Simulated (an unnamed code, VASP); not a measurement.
**One calculation of PbSe, two programs**

The input INCAR:

```
SYSTEM = PbSe
ALGO = Normal ; EDIFF = 1E-7
ENCUT = 520 ; GGA = PS
ISIF = 2 ; ISMEAR = 0
LASPH = .TRUE. ; LCHARG = .FALSE.
LREAL = .FALSE. ; LWAVE = .FALSE.
NBANDS = 17 ; NELM = 80
PREC = Accurate ; SIGMA = 0.05
```

Contents of KPOINTS:

```
k-points
0
G
  10 10 10
  0 0 0
```

Contents of POSCAR:

```
PbSe
1.0
    0.0000000000      3.0716811050      3.0716811050
    3.0716811050      0.0000000000      3.0716811050
    3.0716811050      3.0716811050      0.0000000000
Pb Se
1 1
Direct
    0.5000000000      0.5000000000      0.5000000000
    0.0000000000      0.0000000000      0.0000000000
```

Input for the unnamed code:

```yaml
crystal:
  lattice:
    - [0.0, 3.071681105, 3.071681105]
    - [3.071681105, 0.0, 3.071681105]
    - [3.071681105, 3.071681105, 0.0]
  atoms:
    - { symbol: Pb, position: [0.5, 0.5, 0.5] }
    - { symbol: Se, position: [0.0, 0.0, 0.0] }
basis:
  ecutwfc: 420
  ecutrho_ratio: 4
kpoints:
  mp_grid: { grid: [10, 10, 10] }
hamiltonian:
  xc: pbesol
scf:
  occupations: { method: gaussian, width: 0.05 }
output:
  forces: true
  stress: true
  eigenvalues: true
```

Alike in both runs: task single point; functional PBEsol; k mesh 10 × 10 × 10; occupations gaussian, width 0.05 eV; no spin polarisation.

```csv
,VASP,unnamed code
version,VASP 6.6.1,unnamed code
potentials or method,"VASP PAW PBE potentials, release 64 (Pb_d, Se)","scalar-relativistic, plane waves, PAW"
plane-wave cutoff (eV),520,420
valence electrons in the cell,20,30
```

|  | VASP | unnamed code | unnamed code less VASP |
| --- | --- | --- | --- |
| gap on the k mesh at the Fermi level (eV) | 0.24 | 0.23 | -0.003 |
| least direct gap on the mesh (eV) | 0.24 | 0.23 | -0.003 |
| pressure (GPa) | -1.0 | -1.0 | 0.00 |

VASP's potentials were made for PBE, not for PBEsol. The functional is the same, so the differences come from potentials, cutoffs and numerics. VASP's potentials hold 20 valence electrons a cell and the unnamed code's 30, so a difference there can come from the potentials and not from the codes.

Neither program's run includes spin-orbit coupling.
